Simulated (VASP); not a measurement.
# I (Fm-3m) in VASP: further runs

Runs on I. Level: PBE. Tasks: single point.

All numbers are computed with VASP 6.6.1; they aren't measurements. Logs are shortened: lines on timing, memory, paths and dates and some standing lists are left out, and cuts for length are marked.

## Step 1: The cell of the first run

The structure is cubic, space group Fm-3m (No. 225). The conventional cell has a = 5.096 Å, b = 5.096 Å, c = 5.096 Å, α = 90.00°, β = 90.00°, γ = 90.00°. Within 4.7 Å of I (site symmetry m-3m) lie 12 I at 3.60 Å.

## Step 2: Single point, PBE (volume scaled by 0.9405)

Input file INCAR:

```
SYSTEM = I
  ALGO = Normal
  EDIFF = 1E-7
  ENCUT = 520
  GGA = PE
  ISIF = 2
  ISMEAR = -1
  LASPH = .True.
  LCHARG = .True.
  LELF = .True.
  LREAL = .False.
  LVHAR = .True.
  LWAVE = .False.
  NBANDS = 10
  NELM = 60
  PREC = Accurate
  SIGMA = 0.08
```

Input file KPOINTS:

```
k-points
0
Gamma
  14 14 14
  0 0 0
```

Input file POSCAR:

```
I
1.0
    0.0000000000      2.5479550714      2.5479550714
    2.5479550714      0.0000000000      2.5479550714
    2.5479550714      2.5479550714      0.0000000000
I
1
Direct
    0.0000000000      0.0000000000      0.0000000000
```

Potentials or basis: VASP PAW PBE potentials, release 64 (I).

Run with:

```
> cat potpaw_PBE.64/I/POTCAR > POTCAR
> mpirun -np 1 vasp_std > vasp.out
```

OUTCAR:

```text
SYSTEM = I
   EDIFF = 1E-7
   ENCUT = 520
   GGA = PE
   ISIF = 2
   ISMEAR = -1
   LASPH = .True.
   LREAL = .False.
   NELM = 60
   PREC = Accurate

 ion  position               nearest neighbor table
   1  0.000  0.000  0.000-

  LATTYP: Found a face centered cubic cell.
 ALAT       =     5.0959101428

  Lattice vectors:

 A1 = (   0.0000000000,   2.5479550714,   2.5479550714)
 A2 = (   2.5479550714,   0.0000000000,   2.5479550714)
 A3 = (   2.5479550714,   2.5479550714,   0.0000000000)

Analysis of symmetry for initial positions (statically):
=====================================================================
 Subroutine PRICEL returns:
 Original cell was already a primitive cell.

 Routine SETGRP: Setting up the symmetry group for a
 face centered cubic supercell.

 Subroutine GETGRP returns: Found 48 space group operations
 (whereof 48 operations were pure point group operations)
 out of a pool of 48 trial point group operations.

The static configuration has the point symmetry O_h .

Analysis of symmetry for dynamics (positions and initial velocities):
=====================================================================
 Subroutine PRICEL returns:
 Original cell was already a primitive cell.

 Routine SETGRP: Setting up the symmetry group for a
 face centered cubic supercell.

 Subroutine GETGRP returns: Found 48 space group operations
 (whereof 48 operations were pure point group operations)
 out of a pool of 48 trial point group operations.

The dynamic configuration has the point symmetry O_h .

 Subroutine INISYM returns: Found 48 space group operations
 (whereof 48 operations are pure point group operations),
 and found     1 'primitive' translations

----------------------------------------------------------------------------------------

                                     Primitive cell

  volume of cell :      33.0830

  direct lattice vectors                    reciprocal lattice vectors
     0.000000000  2.547955071  2.547955071    -0.196235799  0.196235799  0.196235799
     2.547955071  0.000000000  2.547955071     0.196235799 -0.196235799  0.196235799
     2.547955071  2.547955071  0.000000000     0.196235799  0.196235799 -0.196235799

  length of vectors
     3.603352618  3.603352618  3.603352618     0.339890375  0.339890375  0.339890375

[... 74 lines left out ...]
   LSORBIT =      F    spin-orbit coupling
   LASPH  =      T    aspherical Exc in radial PAW
   ENCUT  =  520.0 eV  38.22 Ry    6.18 a.u.   6.70  6.70  6.70*2*pi/ulx,y,z
   NELM   =     60;   NELMIN=  2; NELMDL= -5     # of ELM steps
   EDIFF  = 0.1E-06   stopping-criterion for ELM
   LREAL  =      F    real-space projection
   EDIFFG = 0.1E-05   stopping-criterion for IOM
   NSW    =      0    number of steps for IOM
   IBRION =     -1    ionic relax: 0-MD 1-quasi-New 2-CG
   NFREE  =      0    steps in history (QN), initial steepest desc. (CG)
   ISIF   =      2    stress and relaxation
   ISYM   =      2    0-nonsym 1-usesym 2-fastsym
   POTIM  = 0.5000    time-step for ionic-motion
   TEBEG  =    0.0;   TEEND  =   0.0 temperature during run
   PSTRESS=    0.0 pullay stress
   NELECT =       7.0000    total number of electrons
   NUPDOWN=      -1.0000    fix difference up-down
   EMIN   =  10.00;   EMAX   =-10.00  energy-range for DOS
   EFERMI =   0.00;   METHOD = LEGACY
   ISMEAR =    -1;   SIGMA  =   0.08  broadening in eV -4-tet -1-fermi 0-gaus
   EFERMI_NEDOS =   21; number of points for ismear=-14 and -15
   IALGO  =     38    algorithm
   IMIX   =      4    mixing-type and parameters
     AMIX     =   0.40;   BMIX     =  1.00
     AMIX_MAG =   1.60;   BMIX_MAG =  1.00
  volume/ion in A,a.u.               =      33.08       223.26
  Fermi-wavevector in a.u.,A,eV,Ry     =   0.975527  1.843478 12.948011  0.951652
  Thomas-Fermi vector in A             =   2.106073
   LORBIT       =      0    0 simple, 1 ext, 2 COOP (PROOUT), +10 PAW based schemes
   GGA     = PE    functional components
   LHFCALC =     F    Hartree Fock is set to
   AEXX    =    0.0000 exact exchange contribution
   IVDW    =     0    specifies the selected vdW correction
   LEPSILON=     F    determine dielectric tensor
   LRPA    =     F    only Hartree local field effects (RPA)
 non-spin polarized calculation
  energy-cutoff  :      520.00
  volume of cell :       33.08
 maximum number of plane-waves:       911
   NGX = 13   NGY = 13   NGZ = 13

 number of electron       7.0000000 magnetization

 Free energy of the ion-electron system (eV)
  ---------------------------------------------------
  ext. energy  EPLUGINS =         0.00000000
  ---------------------------------------------------
  free energy    TOTEN  =        -1.04456653 eV

  energy without entropy =       -1.01422531  energy(sigma->0) =       -1.02939592

 E-fermi :   5.2128     XC(G=0):  -9.3769

 val. band max:        5.2015151419   @ k =   0.5000   0.0714   0.0000
 cond. band min:       5.2495398567   @ k =  -0.2857   0.0714   0.0000
 fundamental gap:      0.0480247148
 Fermi energy:         5.2128217186

 k-point     1 :       0.0000    0.0000    0.0000
  band No.  band energies     occupation
      1      -8.5753      2.00000
      2       6.3251      0.00000
      3       6.3251      0.00000
      4       6.3251      0.00000
      5      12.7279      0.00000
      6      14.8455      0.00000
      7      14.8455      0.00000
      8      14.8455      0.00000
      9      16.8923      0.00000
     10      18.7823      0.00000
[... 287 lines left out ...]
 k-point    24 :       0.2857    0.1429    0.0000
  band No.  band energies     occupation
      1      -7.7580      2.00000
      2       3.0330      2.00000
      3       5.2814      0.59595
      4       5.3271      0.38676
      5      12.6078      0.00000
      6      13.8430      0.00000
      7      15.2776      0.00000
      8      16.3681      0.00000
      9      18.6373      0.00000
     10      19.4249      0.00000

 [... further k-points ...]
[... 5 lines left out ...]
  --------------------------------------------------------------------------------------
  -------------------------------------------------------------------------------------
  Total        0.3419452      0.3419452      0.3419452      0.0000000      0.0000000      0.0000000
  in kB       16.5600568     16.5600568     16.5600568      0.0000000      0.0000000      0.0000000
  external PRESSURE =      16.5600568 kB  Pullay stress =       0.0000000 kB

 VOLUME and BASIS-vectors are now :
 -----------------------------------------------------------------------------
  energy-cutoff  :      520.00
  volume of cell :       33.08
      direct lattice vectors                 reciprocal lattice vectors
     0.000000000  2.547955071  2.547955071    -0.196235799  0.196235799  0.196235799
     2.547955071  0.000000000  2.547955071     0.196235799 -0.196235799  0.196235799
     2.547955071  2.547955071  0.000000000     0.196235799  0.196235799 -0.196235799

 POSITION                                       TOTAL-FORCE (eV/Angst)
 -----------------------------------------------------------------------------------
      0.00000      0.00000      0.00000         0.000000      0.000000      0.000000
 -----------------------------------------------------------------------------------
    total drift:                                0.000000      0.000000      0.000000

  FREE ENERGIE OF THE ION-ELECTRON SYSTEM (eV)
  ---------------------------------------------------
  free  energy   TOTEN  =        -1.0445665293 eV

  energy  without entropy=       -1.0142253109  energy(sigma->0) =       -1.02939592
```

OSZICAR:

```text
N       E                     dE             d eps       ncg     rms          rms(c)
DAV:   1     0.192068227420E+02    0.19207E+02   -0.26074E+03  2080   0.506E+02
DAV:   2    -0.310663893490E+00   -0.19517E+02   -0.19052E+02  2780   0.843E+01
DAV:   3    -0.103927863766E+01   -0.72861E+00   -0.71691E+00  2628   0.158E+01
DAV:   4    -0.104437965891E+01   -0.51010E-02   -0.51001E-02  2666   0.164E+00
DAV:   5    -0.104443868033E+01   -0.59021E-04   -0.59021E-04  2666   0.158E-01    0.409E+00
DAV:   6    -0.104422212164E+01    0.21656E-03   -0.14274E-03  2478   0.192E-01    0.249E+00
DAV:   7    -0.104457284842E+01   -0.35073E-03   -0.27354E-03  2352   0.276E-01    0.105E-01
DAV:   8    -0.104456677369E+01    0.60747E-05   -0.12145E-04  2458   0.554E-02    0.183E-02
DAV:   9    -0.104456721853E+01   -0.44484E-06   -0.25988E-06  2926   0.112E-02    0.579E-03
DAV:  10    -0.104456662269E+01    0.59584E-06   -0.87464E-07  2418   0.401E-03    0.590E-03
DAV:  11    -0.104456650879E+01    0.11390E-06   -0.17216E-07  2430   0.270E-03    0.115E-03
DAV:  12    -0.104456652929E+01   -0.20502E-07   -0.27494E-09  1312   0.323E-04
   1 F= -.10445665E+01 E0= -.10293959E+01  d E =-.303412E-01
```

Run time: 34 s. Hardware: 1 thread of Intel Xeon Platinum 8375C at 2.90GHz (Ice Lake), shared host; peak memory 0.17 GiB.

What came out:

```yaml
Free_energy: -1.0446 eV
Pressure: 1.7 GPa
```

Caveat: the cell differs from its parent crystal (volume scaled by 0.9405); spin-orbit coupling is left out, which moves the levels of the heavy elements; an odd number of electrons without spin polarisation forces a metal; a magnetic or distorted state may lie lower.

## Step 3: Single point, PBE (volume scaled by 0.97)

Input file INCAR:

```
PREC     = Accurate       # precision mode
ENCUT    = 520            # plane-wave cutoff, eV
EDIFF    = 1E-7           # SCF threshold, eV
ISMEAR   = -1             # smearing method
SIGMA    = 0.08           # smearing width, eV
LREAL    = F              # projectors in reciprocal space
LASPH    = T              # aspherical terms in the spheres
NELM     = 100            # most SCF steps
ALGO     = Normal         # electronic algorithm
ISIF     = 2              # what is computed and relaxed
LWAVE    = F              # write WAVECAR
LCHARG   = T              # write CHGCAR
GGA      = PE             # functional
LELF     = T              # ELF
LVHAR    = T            
NBANDS   = 10             # bands
```

Input file KPOINTS:

```
Automatic mesh
0
Gamma
  14 14 14
```

Input file POSCAR:

```
I
1.0
    0.0000000000      2.5743212632      2.5743212632
    2.5743212632      0.0000000000      2.5743212632
    2.5743212632      2.5743212632      0.0000000000
I
1
Direct
    0.0000000000      0.0000000000      0.0000000000
```

Potentials or basis: VASP PAW PBE potentials, release 64 (I).

Run with:

```
> cat potpaw_PBE.64/I/POTCAR > POTCAR
> mpirun -np 1 vasp_std > vasp.out
```

Run time: 33 s. Hardware: 1 thread of Intel Xeon Platinum 8375C at 2.90GHz (Ice Lake), shared host; peak memory 0.17 GiB.

Results (log left out):

- Free energy: -1.0523 eV
- Pressure: 0.8 GPa

Levels at points of the mesh, in eV from the Fermi level:
| k point | band 1 | band 2 | band 3 | band 4 | band 5 | band 6 | band 7 | band 8 |
| --- | --- | --- | --- | --- | --- | --- | --- | --- |
| (0.00, 0.00, 0.00) | -13.58 | 1.05 | 1.05 | 1.05 | 7.33 | 9.64 | 9.64 | 9.64 |
| (0.50, 0.00, 0.00) | -12.06 | -4.72 | 0.29 | 0.29 | 6.54 | 9.08 | 9.08 | 11.04 |
| (0.50, 0.50, 0.00) | -11.52 | -4.24 | -1.20 | -1.20 | 4.70 | 5.48 | 16.73 | 16.87 |

Caveat: the cell differs from its parent crystal (volume scaled by 0.97); spin-orbit coupling is left out, which moves the levels of the heavy elements; an odd number of electrons without spin polarisation forces a metal; a magnetic or distorted state may lie lower.

## Step 4: Single point, PBE

This run uses another cell than the first one, of 35.18 Å³/atom, 1.063 times its volume.

Input file INCAR:

```
ALGO = Normal
EDIFF = 1E-6
ENCUT = 520
GGA = PE
ISIF = 2
ISMEAR = -1
LASPH = T
LCHARG = F
LREAL = F
LWAVE = F
NBANDS = 10
NELM = 100
PREC = Accurate
SIGMA = 0.08
```

Input file KPOINTS:

```
k-points
0
Gamma
  14 14 14
```

Input file POSCAR:

```
I
1.0
    0.0000000000      2.6005916619      2.6005916619
    2.6005916619      0.0000000000      2.6005916619
    2.6005916619      2.6005916619      0.0000000000
I
1
Direct
    0.0000000000      0.0000000000      0.0000000000
```

Run with:

```
> cat potpaw_PBE.64/I/POTCAR > POTCAR
> mpirun -np 1 vasp_std > vasp.out
```

It took 25 s on 1 thread of Intel Xeon Platinum 8375C at 2.90GHz (Ice Lake), shared host; peak memory 0.17 GiB.

It converged, with:

```yaml
Free_energy: -1.0547 eV
Pressure: 0.0 GPa
```

Levels at points of the mesh, in eV from the Fermi level:
| k point | band 1 | band 2 | band 3 | band 4 | band 5 | band 6 | band 7 | band 8 | band 9 |
| --- | --- | --- | --- | --- | --- | --- | --- | --- | --- |
| (0.00, 0.00, 0.00) | -13.38 | 0.98 | 0.98 | 0.98 | 7.15 | 9.65 | 9.65 | 9.65 | 11.80 |
| (0.50, 0.00, 0.00) | -11.97 | -4.50 | 0.27 | 0.27 | 6.54 | 9.11 | 9.11 | 11.07 | 15.37 |
| (0.50, 0.50, 0.00) | -11.47 | -4.05 | -1.14 | -1.14 | 4.81 | 5.60 | 16.41 | 16.67 | 16.96 |

Caveat: spin-orbit coupling is left out, which moves the levels of the heavy elements; an odd number of electrons without spin polarisation forces a metal; a magnetic or distorted state may lie lower.

## Step 5: The runs side by side

| cell | gap on the mesh (eV) | pressure (GPa) |
| --- | --- | --- |
| a = 3.603 Å, angles 60.0°, 1 atom | none | 1.7 |
| a = 3.641 Å, angles 60.0°, 1 atom | none | 0.8 |
| a = 3.678 Å, angles 60.0°, 1 atom | none | 0.0 |

Alike in all rows: task single point; level PBE; potentials or basis VASP PAW PBE potentials, release 64 (I); no spin polarisation; k mesh 14 × 14 × 14; cutoff (eV) 520; smearing fermi-dirac 0.08 eV.

Caveats: spin-orbit coupling is left out, which moves the levels of the heavy elements; an odd number of electrons without spin polarisation forces a metal; a magnetic or distorted state may lie lower.

Total energies depend on the potentials used, so only differences within one code and one set of settings carry meaning.
